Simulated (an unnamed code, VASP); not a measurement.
# RuS2 in VASP and in the unnamed code

```
CELL_PARAMETERS angstrom
3.43633 0.00000 0.00000
-1.71816 2.97595 0.00000
0.00000 0.00000 5.15935
ATOMIC_POSITIONS crystal
Ru 0.00000 0.00000 0.00000
S 0.33333 0.66667 0.25378
S 0.66667 0.33333 0.74622
```

Alike in both runs: task single point; functional PBE; k mesh 12 × 12 × 8; occupations gaussian, width 0.05 eV; no spin polarisation.

|  | VASP | unnamed code |
| --- | --- | --- |
| version | VASP 6.6.1 | unnamed code |
| potentials or method | VASP PAW PBE potentials, release 64 (Ru_pv, S) | scalar-relativistic, plane waves, PAW |
| plane-wave cutoff (eV) | 520 | 420 |
| valence electrons in the cell | 26 | 28 |

The unnamed code gave:

| Item | Value |
| --- | --- |
| gap on the k mesh at the Fermi level (eV) | none |
| pressure (GPa) | -0.6 |
| traceless stress, the component that is largest in VASP (GPa) | -0.57 |
| rms of the force components (eV/Å) | 0.040 |

Problem. Which values does VASP return?

Solution. gap on the k mesh at the Fermi level (eV): none; pressure (GPa): -0.8; traceless stress, the component that is largest in VASP (GPa): -0.48; rms of the force components (eV/Å): 0.049.

Atom by atom the forces differ by 0.009 eV/Å (rms over components). A gap of «none» marks a metal or a gap that the smearing closes. VASP's potentials hold 26 valence electrons a cell and the unnamed code's 28, so a difference there can come from the potentials and not from the codes.

How long it took:

|  | VASP | unnamed code |
| --- | --- | --- |
| wall time | not given | 2.5 s |
| run on | 1 core | 2 threads |
| processor | Intel Xeon 6975P-C (Granite Rapids) | Arm Neoverse V2 |
| launch command | `mpirun -np 1 vasp_std > vasp.out` | `dft run input.yaml --threads 2 --pin off --max-ram 2662MiB --backend cpu --events-out ev --progress --plain --runs-dir out` |

Each run was timed once on a host shared with other jobs, which can slow it. A time includes anything else that the run computed. The unnamed code was a development build. These times show the scale of the cost.
